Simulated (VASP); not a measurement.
Write the native input for VASP 6.6.1 that does the following.

* Task: single point
* Functional: PBE
* Dispersion: D3(BJ)
* Potentials or basis: VASP PAW PBE potentials, release 64 (Se, W_sv)
* Cutoff: 520 eV
* k mesh: 9 × 9 × 1
* Occupations: gaussian, width 0.05 eV
* Spin: no spin polarisation
* Dipole correction: yes
* Further INCAR settings: ALGO = Normal; EDIFF = 1e-06; NBANDS = 35

The structure of WSe2 lies in POSCAR:

```
WSe2
1.0
    3.2854928007      0.0000000000      0.0000000000
   -1.6427464003      2.8453202293      0.0000000000
    0.0000000000      0.0000000000     24.2386464730
Se W
4 2
Direct
    0.3333333333      0.6666666667      0.1856539310
    0.3333333333      0.6666666667      0.3246601763
    0.3333333333      1.1666666667      0.4715330639
    0.3333333333      1.1666666667      0.6105393092
    0.6666666667      0.3333333333      0.2551570536
    0.6666666667      0.8333333333      0.5410361865
```

This cell differs from its parent crystal: layers slid over each other.

One way to write it, as run:

INCAR

```
PREC = Accurate
ENCUT = 520
EDIFF = 1E-6
ISMEAR = 0
SIGMA = 0.05
LREAL = F
LASPH = T
NELM = 60
ALGO = Normal
ISIF = 2
LWAVE = F
LCHARG = F
LDIPOL = T
IDIPOL = 3
DIPOL = 0.5 0.5 0.398
GGA = PE
IVDW = 12
NBANDS = 35
```

KPOINTS

```
Automatic mesh
0
Gamma
  9 9 1
```

Potentials or basis: VASP PAW PBE potentials, release 64 (Se, W_sv).

Launch:

```console
$ cat potpaw_PBE.64/Se/POTCAR potpaw_PBE.64/W_sv/POTCAR > POTCAR
$ mpirun -np 1 vasp_std > vasp.out
```

It gave:

| Quantity | Value |
| --- | --- |
| Largest force | 0.119 eV/Å |
| Band gap on the k mesh | 1.56 eV (least direct gap 1.66 eV) |
| Dispersion energy per atom | -0.385 eV |

Caveat: the cell differs from its parent crystal (layers slid over each other); spin-orbit coupling is left out, which moves the levels of the heavy elements.

It took 3.5 min on 1 thread of AMD EPYC 7R13 Processor (Zen 3), with other jobs on the host, peak memory 0.39 GiB.
